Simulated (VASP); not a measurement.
# SrSeBr (P1) in VASP: single point with PBEsol

Aim: the single point of SrSeBr with PBEsol.

Program: VASP 6.6.1. These are calculated values, not measurements. Logs are shortened: lines on timing, memory, paths and dates and some standing lists are left out, and cuts for length are marked.

**1. The cell of the first run**

The typed cell holds 6 atoms: a = 4.468 Å, b = 4.469 Å, c = 7.783 Å, α = 90.89°, β = 88.40°, γ = 88.22°.

**2. Single point, PBEsol**

The input, POSCAR:

```
SrSeBr
1.0
    4.4668671700      0.0696942300      0.0636830500
    0.0696942300      4.4683898800     -0.0358838300
    0.1073935700     -0.0605131400      7.7822717600
Sr Se Br
2 2 2
Direct
    0.2420220000      0.2748450000      0.1723090000
    0.7597940000      0.6758210000      0.8413550000
    0.7531820000      0.2419150000      0.0310010000
    0.3011660000      0.7592960000      0.0121900000
    0.2038580000      0.1395240000      0.6473180000
    0.7930220000      0.8022230000      0.3325930000
```

The input, INCAR.step1:

```
  PREC = Accurate
  ENCUT = 520
  EDIFF = 1E-7
  ISMEAR = -1
  SIGMA = 0.1074
  LREAL = F
  LASPH = T
  NELM = 100
  ALGO = Normal
  ISIF = 2
  LWAVE = F
  LCHARG = T
  GGA = PS
  NBANDS = 32
```

The input, KPOINTS.step1:

```
Automatic mesh
0
Gamma
  4 4 3
  0 0.5 0
```

The input, INCAR.step2:

```
  PREC = Accurate
  ENCUT = 520
  EDIFF = 1E-7
  ISMEAR = -5
  SIGMA = 0.1074
  LREAL = F
  LASPH = T
  NELM = 100
  ALGO = Normal
  ISIF = 2
  LWAVE = F
  LCHARG = F
  GGA = PS
  LORBIT = 11
  NBANDS = 32
  NEDOS = 1001
  ICHARG = 11
```

The input, KPOINTS.step2:

```
Automatic mesh
0
Gamma
  6 6 5
```

Potentials or basis: VASP PAW PBE potentials, release 64 (Sr_sv, Se, Br).

On the command line:

```
> cat potpaw_PBE.64/Sr_sv/POTCAR potpaw_PBE.64/Se/POTCAR potpaw_PBE.64/Br/POTCAR > POTCAR
> cp INCAR.step1 INCAR
> cp KPOINTS.step1 KPOINTS
> mpirun -np 1 vasp_std > vasp.out
> cp INCAR.step2 INCAR
> cp KPOINTS.step2 KPOINTS
> mpirun -np 1 vasp_std > vasp.out
```

OUTCAR:

```text
PREC = Accurate
   ENCUT = 520
   EDIFF = 1E-7
   ISMEAR = -5
   LREAL = F
   LASPH = T
   NELM = 100
   ISIF = 2
   GGA = PS
   LORBIT = 11
   ICHARG = 11

 ion  position               nearest neighbor table
   1  0.242  0.275  0.172-   3 2.48   3 2.51   4 2.53   4 2.60   6 3.20   6 3.26   6 3.47   6 3.69
                             5 3.76   2 3.83   2 3.91   2 4.27   2 4.35
   2  0.760  0.676  0.841-   4 2.43   3 2.46   4 2.82   3 2.91   5 3.27   5 3.37   5 3.57   5 3.83
                             1 3.83   6 3.86   1 3.91   1 4.27   1 4.35
   3  0.753  0.242  0.031-   2 2.46   1 2.48   1 2.51   2 2.91
   4  0.301  0.759  0.012-   2 2.43   1 2.53   1 2.60   2 2.82
   5  0.204  0.140  0.647-   2 3.27   2 3.37   2 3.57   1 3.76   2 3.83
   6  0.793  0.802  0.333-   1 3.20   1 3.26   1 3.47   1 3.69   2 3.86

  LATTYP: Found a triclinic cell.
 ALAT       =     4.4678647172
 B/A-ratio  =     2.0327411760
 C/A-ratio  =     1.0002714295
 COS(alpha) =     0.0019286721
 COS(beta)  =     0.0310734420
 COS(gamma) =     0.5158785596

  Lattice vectors:

 A1 = (  -4.4668671700,  -0.0696942300,  -0.0636830500)
 A2 = (  -4.5742607400,  -0.0091810900,  -7.8459548100)
 A3 = (  -0.0696942300,  -4.4683898800,   0.0358838300)

Analysis of symmetry for initial positions (statically):
=====================================================================
 Subroutine PRICEL returns:
 Original cell was already a primitive cell.

 Routine SETGRP: Setting up the symmetry group for a
 triclinic supercell.

 Subroutine GETGRP returns: Found  1 space group operations
 (whereof  1 operations were pure point group operations)
 out of a pool of  2 trial point group operations.

The static configuration has the point symmetry C_1 .

Analysis of symmetry for dynamics (positions and initial velocities):
=====================================================================
 Subroutine PRICEL returns:
 Original cell was already a primitive cell.

 Routine SETGRP: Setting up the symmetry group for a
 triclinic supercell.

 Subroutine GETGRP returns: Found  1 space group operations
 (whereof  1 operations were pure point group operations)
 out of a pool of  2 trial point group operations.

The dynamic configuration has the point symmetry C_1 .

 Subroutine INISYM returns: Found  1 space group operations
 (whereof  1 operations are pure point group operations),
 and found     1 'primitive' translations

[... 119 lines left out ...]
   ISMEAR =    -5;   SIGMA  =   0.11  broadening in eV -4-tet -1-fermi 0-gaus
   EFERMI_NEDOS =   21; number of points for ismear=-14 and -15
   IALGO  =     38    algorithm
   IMIX   =      4    mixing-type and parameters
     AMIX     =   0.40;   BMIX     =  1.00
     AMIX_MAG =   1.60;   BMIX_MAG =  1.00
  volume/ion in A,a.u.               =      25.88       174.62
  Fermi-wavevector in a.u.,A,eV,Ry     =   1.091391  2.062431 16.206380  1.191135
  Thomas-Fermi vector in A             =   2.227636
   LORBIT       =     11    0 simple, 1 ext, 2 COOP (PROOUT), +10 PAW based schemes
   GGA     = PS    functional components
   LHFCALC =     F    Hartree Fock is set to
   AEXX    =    0.0000 exact exchange contribution
   IVDW    =     0    specifies the selected vdW correction
   LEPSILON=     F    determine dielectric tensor
   LRPA    =     F    only Hartree local field effects (RPA)
 non-spin polarized calculation
 Fermi weights with tetrahedron method with Bloechl corrections
  energy-cutoff  :      520.00
  volume of cell :      155.25
 maximum number of plane-waves:      4206
 NGX is ok and might be reduce to    36

 number of electron      45.9999999 magnetization

 Free energy of the ion-electron system (eV)
  ---------------------------------------------------
  ext. energy  EPLUGINS =         0.00000000
  ---------------------------------------------------
  free energy    TOTEN  =       -17.89517244 eV

  energy without entropy =      -17.89517244  energy(sigma->0) =      -17.89517244

 E-fermi :   2.1862     XC(G=0):  -9.3443

 val. band max:        2.2333593517   @ k =  -0.3333  -0.1667   0.4000
 cond. band min:       2.1086074763   @ k =  -0.1667   0.5000   0.2000
 fundamental gap:     -0.1247518755
 Fermi energy:         2.1862340266

 k-point     1 :       0.0000    0.0000    0.0000
  band No.  band energies     occupation
      1     -31.3837      2.00000
      2     -31.1425      2.00000
      3     -14.6426      2.00000
      4     -13.9431      2.00000
      5     -13.7622      2.00000
      6     -13.6271      2.00000
[... 829 lines left out ...]
     31       9.3431      0.00000
     32       9.6611      0.00000

 [... further k-points ...]

------------------------ aborting loop because EDIFF is reached ----------------------------------------

  FORCE on cell =-STRESS in cart. coord.  units (eV):
  Direction    XX          YY          ZZ          XY          YZ          ZX
  --------------------------------------------------------------------------------------
  -------------------------------------------------------------------------------------
  Total       24.3674410     17.8832881     18.7691988      0.5675154     -4.4249271     -3.8586155
  in kB      251.4663183    184.5513697    193.6937613      5.8566271    -45.6642171    -39.8200136
  external PRESSURE =     209.9038165 kB  Pullay stress =       0.0000000 kB

 VOLUME and BASIS-vectors are now :
 -----------------------------------------------------------------------------
  energy-cutoff  :      520.00
  volume of cell :      155.25
      direct lattice vectors                 reciprocal lattice vectors
     4.466867170  0.069694230  0.063683050     0.223969896 -0.003518336 -0.003118091
     0.069694230  4.468389880 -0.035883830    -0.003518336  0.223863503  0.001789263
     0.107393570 -0.060513140  7.782271760    -0.001848989  0.001061019  0.128530949

 POSITION                                       TOTAL-FORCE (eV/Angst)
 -----------------------------------------------------------------------------------
      1.11874      1.23456      1.34651         0.005056     -0.416465      6.919320
      3.53136      3.02187      6.57179         3.233353      2.352105     -6.934947
      3.38455      1.13159      0.28054        -0.258782     -2.672545     -0.891965
      1.39950      3.41308      0.08680        -3.026359      0.774412     -0.036446
      0.98985      0.59848      5.04558         0.151277      0.288063      0.005595
      3.63395      3.61979      2.61004        -0.104545     -0.325571      0.938443
 -----------------------------------------------------------------------------------
    total drift:                                0.000724     -0.012624     -0.002888

  FREE ENERGIE OF THE ION-ELECTRON SYSTEM (eV)
  ---------------------------------------------------
  free  energy   TOTEN  =       -17.8951724381 eV

  energy  without entropy=      -17.8951724381  energy(sigma->0) =      -17.89517244

 total charge

# of ion       s       p       d       tot
------------------------------------------
    1        2.041   5.815   0.528   8.385
    2        2.036   5.799   0.455   8.290
    3        1.502   2.501   0.048   4.051
    4        1.498   2.491   0.043   4.032
    5        1.605   3.211   0.006   4.822
    6        1.611   3.209   0.012   4.832
--------------------------------------------------
tot         10.294  23.026   1.092  34.411
```

OUTCAR.step1:

```text
PREC = Accurate
   ENCUT = 520
   EDIFF = 1E-7
   ISMEAR = -1
   LREAL = F
   LASPH = T
[... 1079 lines left out ...]
      3.38455      1.13159      0.28054        -0.198529     -2.679867     -0.829785
      1.39950      3.41308      0.08680        -3.065763      0.804350     -0.069323
      0.98985      0.59848      5.04558         0.137980      0.315462      0.001234
      3.63395      3.61979      2.61004        -0.099747     -0.360463      0.951069
 -----------------------------------------------------------------------------------
    total drift:                               -0.000062      0.000057      0.000341

  FREE ENERGIE OF THE ION-ELECTRON SYSTEM (eV)
  ---------------------------------------------------
  free  energy   TOTEN  =       -18.0034302068 eV

  energy  without entropy=      -17.8341358859  energy(sigma->0) =      -17.91878305
```

It took 7.5 min on 1 thread of Intel Xeon Platinum 8259CL at 2.50GHz (Skylake/Cascade Lake), shared host; peak memory 0.56 GiB.

Results:

```
Valence electrons inside the program's atomic spheres : Sr 8.38, 8.29; Se 4.05, 4.03; Br 4.82, 4.83
```

Levels at points of the mesh, in eV from the Fermi level:
| k point | band 20 | band 21 | band 22 | band 23 | band 24 | band 25 | band 26 | band 27 |
| --- | --- | --- | --- | --- | --- | --- | --- | --- |
| (0.00, 0.00, 0.00) | -1.34 | -1.26 | -0.03 | 0.36 | 0.62 | 3.48 | 4.02 | 4.26 |
| (0.50, 0.00, 0.00) | -1.33 | -0.94 | -0.68 | -0.43 | -0.32 | 4.21 | 4.51 | 4.84 |
| (0.00, 0.50, 0.00) | -1.17 | -0.98 | -0.80 | -0.42 | -0.19 | 4.41 | 4.77 | 4.99 |
| (0.50, 0.50, 0.00) | -0.76 | -0.26 | -0.25 | -0.15 | 0.52 | 4.16 | 5.05 | 5.39 |

Caveat: the PAW data sets were made with another functional, which shifts forces and pressure a little; tetrahedron occupations give inexact forces and stress in metals.
